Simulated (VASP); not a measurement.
InP:

```xyz
2
Lattice="0.0000 2.9450 2.9450 2.9450 0.0000 2.9450 2.9450 2.9450 0.0000" Properties=species:S:1:pos:R:3 pbc="T T T"
In    0.0000    0.0000    0.0000
P     1.4725    1.4725    1.4725
```

```yaml
Program: VASP 6.6.1
Task: relaxation of cell and atoms
Functional: LDA
Potentials_or_basis: VASP PAW LDA potentials, release 64 (In_d, P)
Cutoff: 500 eV
k_mesh: 10 × 10 × 10
Occupations: gaussian, width 0.02 eV
Spin: no spin polarisation
```

At the start: pressure -2.1 GPa; volume 25.54 Å³/atom.

Task: Where does the relaxation end?

Result: Over 6 steps the energy falls by 5.4 meV/atom and the volume is 24.74 Å³/atom (-3.1 %); space group F-43m (No. 216, to 0.1 Å) before and after.

Step by step:
| step | energy change (eV) | largest force (eV/Å) | pressure (GPa) | volume (Å³) |
| --- | --- | --- | --- | --- |
| 1 | 0.0000 | 0.0000 | -2.13 | 51.08 |
| 2 | -0.0075 | 0.0000 | 1.30 | 48.62 |
| 3 | -0.0109 | 0.0000 | -0.02 | 49.48 |
| 4 | -0.0109 | 0.0000 | 0.04 | 49.45 |
| 5 | -0.0109 | 0.0000 | -0.02 | 49.49 |
| 6 | -0.0109 | 0.0000 | 0.00 | 49.48 |

Final structure:
```xyz
2
Lattice="0.0000 2.9138 2.9138 2.9138 0.0000 2.9138 2.9138 2.9138 0.0000" Properties=species:S:1:pos:R:3 pbc="T T T"
In    5.8276    2.9138    2.9138
P     1.4569    1.4569    1.4569
```

The LDA cell relaxation behind this (2 atoms in its input) took 67 s of wall time on one MPI rank of Intel Xeon 8481C. Launch command: `mpirun -np 1 vasp_std > vasp.out`. The host was shared, so the time is rough.
